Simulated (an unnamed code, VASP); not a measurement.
**One calculation of ScSi2, two programs**

```
Sc Si
1.0
     0.00000    3.62464    3.62464
     3.62464    0.00000    3.62464
     3.62464    3.62464    0.00000
Sc Si
2 4
Direct
  0.00000 0.00000 0.00000
  0.25000 0.25000 0.25000
  0.62500 0.62500 0.62500
  0.12500 0.62500 0.62500
  0.62500 0.62500 0.12500
  0.62500 0.12500 0.62500
```

Alike in both runs: task single point; functional RPBE; dispersion D4; k mesh 4 × 4 × 4; no spin polarisation.

```csv
,VASP,unnamed code
version,VASP 6.6.1,unnamed code
potentials or method,"VASP PAW PBE potentials, release 64 (Sc_sv, Si)",PAW plane waves
plane-wave cutoff (eV),500,550
occupations,"methfessel-paxton of order 1, width 0.2207 eV","cold, width 0.2207 eV"
valence electrons in the cell,38,38
```

The unnamed code gave:

| Quantity | Value |
| --- | --- |
| gap on the k mesh at the Fermi level (eV) | none |
| pressure (GPa) | -7.6 |

Q: What did VASP give for the same quantities?

A: gap on the k mesh at the Fermi level (eV): none; pressure (GPa): -7.8.

VASP's potentials were made for PBE, not for RPBE. A gap of «none» marks a metal or a gap that the smearing closes.

The k mesh is coarse, so the values compare programs but aren't converged.
